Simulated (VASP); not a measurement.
Input of a VASP 6.6.1 run:

The input INCAR:

```
SYSTEM = Cr
PREC = Accurate
ENCUT = 600
EDIFF = 1E-6
ISMEAR = 0
SIGMA = 0.1
LREAL = .FALSE.
LASPH = .TRUE.
NELM = 100
ALGO = Normal
ISIF = 3
LWAVE = .FALSE.
LCHARG = .FALSE.
GGA = PS
IBRION = 2
NSW = 80
EDIFFG = -0.01
```

The input KPOINTS:

```
regular mesh
0
G
  20 20 20
  0 0 0
```

The input POSCAR:

```
Cr
1.0
    0.0000000000      1.7923513836      1.7923513836
    1.7923513836      0.0000000000      1.7923513836
    1.7923513836      1.7923513836      0.0000000000
Cr
1
Direct
    0.0000000000      0.0000000000      0.0000000000
```

Potentials or basis: VASP PAW PBE potentials, release 64 (Cr_pv).

Command:

```bash
$ cat potpaw_PBE.64/Cr_pv/POTCAR > POTCAR
$ mpirun -np 1 vasp_std > vasp.out
```

**Question.** What does it give for the relaxed volume?

**Answer.** 11.43 Å³/atom.

**Question.** Estimate the band gap on the k mesh.

**Answer.** Zero (band 6 reaches 13.35 eV, above the bottom of band 7 at 10.26 eV).

**Question.** Predict the relaxed cell.

**Answer.** a = 2.528 Å, b = 2.528 Å, c = 2.528 Å, α = 60.00°, β = 60.00°, γ = 60.00°.

**Question.** Predict the space group after relaxing (to 0.05 Å).

**Answer.** Fm-3m (No. 225).

Step by step:
| step | energy change (eV) | largest force (eV/Å) | pressure (GPa) | volume (Å³) |
| --- | --- | --- | --- | --- |
| 1 | 0.0000 | 0.0000 | -1.98 | 11.52 |
| 2 | 0.0010 | 0.0000 | 3.45 | 11.28 |
| 3 | -0.0006 | 0.0000 | -0.03 | 11.43 |

Caveat: the PAW data sets were made with another functional, which shifts forces and pressure a little; the run has no spin polarisation. Spin polarisation is off, so any magnetic state and its effect on volume and gap are missing.

The PBEsol cell relaxation behind this took 22 s on one MPI rank of Intel Xeon 6975P-C (Granite Rapids). The host was shared with other jobs.
